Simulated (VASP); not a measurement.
Wanted: the native input for a VASP 6.6.1 run.

| Item | Value |
| --- | --- |
| Task | relaxation of cell and atoms |
| Functional | r2SCAN |
| Potentials or basis | VASP PAW PBE potentials, release 64 (Co, Sb, S) |
| Cutoff | 600 eV |
| k mesh | 4 × 4 × 4 |
| Occupations | methfessel-paxton, width 0.1363 eV |
| Spin | no spin polarisation |
| Dipole correction | no |
| Further INCAR settings | ALGO = Normal; EDIFF = 1e-06; IBRION = 2; EDIFFG = -0.01; NSW = 60; ISIF = 3 |

The system is Co3SbS4.

```
Co Sb S
1.0
     0.00000    5.33437    0.00000
     5.33437    0.00000    0.00000
     2.66719    2.66719   -5.32645
Co Sb S
3 1 4
Direct
  0.50000 0.50000 0.00000
  0.75000 0.25000 0.50000
  0.25000 0.75000 0.50000
  0.00000 0.00000 0.00000
  0.38700 0.38700 0.73600
  0.61300 0.12300 0.26400
  0.87700 0.87700 0.73600
  0.12300 0.61300 0.26400
```

One way to write it, as run:

POSCAR

```
Co3SbS4
1.0
    0.0000000000      5.3343713200      0.0000000000
    5.3343713200      0.0000000000      0.0000000000
    2.6671856600      2.6671856600     -5.3264473200
Co Sb S
3 1 4
Direct
    0.5000000000      0.5000000000      0.0000000000
    0.7500000000      0.2500000000      0.5000000000
    0.2500000000      0.7500000000      0.5000000000
    0.0000000000      0.0000000000      0.0000000000
    0.3870000000      0.3870000000      0.7360000000
    0.6130000000      0.1230000000      0.2640000000
    0.8770000000      0.8770000000      0.7360000000
    0.1230000000      0.6130000000      0.2640000000
```

INCAR.step1

```
ALGO = Normal ; EDIFF = 1E-4
ENCUT = 600 ; GGA = PE
ISMEAR = 1 ; LASPH = T
LCHARG = F ; LREAL = F
LWAVE = T ; NELM = 100
PREC = Accurate ; SIGMA = 0.1363
```

INCAR.step2

```
ALGO = Normal ; EDIFF = 1E-6
EDIFFG = -0.01 ; ENCUT = 600
IBRION = 2 ; ISIF = 3
ISMEAR = 1 ; ISTART = 1
LASPH = T ; LCHARG = F
LMIXTAU = T ; LREAL = F
LWAVE = F ; METAGGA = R2SCAN
NELM = 100 ; NSW = 60
PREC = Accurate ; SIGMA = 0.1363
```

KPOINTS

```
k-points
0
Gamma
  4 4 4
```

Potentials or basis: VASP PAW PBE potentials, release 64 (Co, Sb, S).

Run with:

```sh
$ cat potpaw_PBE.64/Co/POTCAR potpaw_PBE.64/Sb/POTCAR potpaw_PBE.64/S/POTCAR > POTCAR
$ cp INCAR.step1 INCAR
$ mpirun -np 1 vasp_std > vasp.out
$ cp INCAR.step2 INCAR
$ mpirun -np 1 vasp_std > vasp.out
```

It gave:

```yaml
Relaxed_volume: 17.38 Å³/atom
Relaxed_cell: a = 5.275 Å, b = 5.275 Å, c = 6.236 Å, α = 64.98°, β = 64.98°, γ = 90.00°
Space_group_after_relaxing_to_0.05_Å: I-42m (No. 121)
Energy_gained_by_relaxing: 211.2 meV/atom
Ionic_steps: 20
Pressure_after_relaxing: 0.0 GPa
Largest_force_after_relaxing: 0.010 eV/Å
Band_gap_on_the_k_mesh: zero (band 28 reaches 7.41 eV, above the bottom of band 29 at 7.15 eV)
```

Caveat: the PAW data sets were made with another functional, which shifts forces and pressure a little; spin-orbit coupling is left out, which moves the levels of the heavy elements; the run has no spin polarisation.

Run time: 110 min on 1 thread of Intel(R) Xeon(R) Platinum 8375C CPU @ 2.90GHz (Ice Lake), with other jobs on the host, peak memory 0.43 GiB.
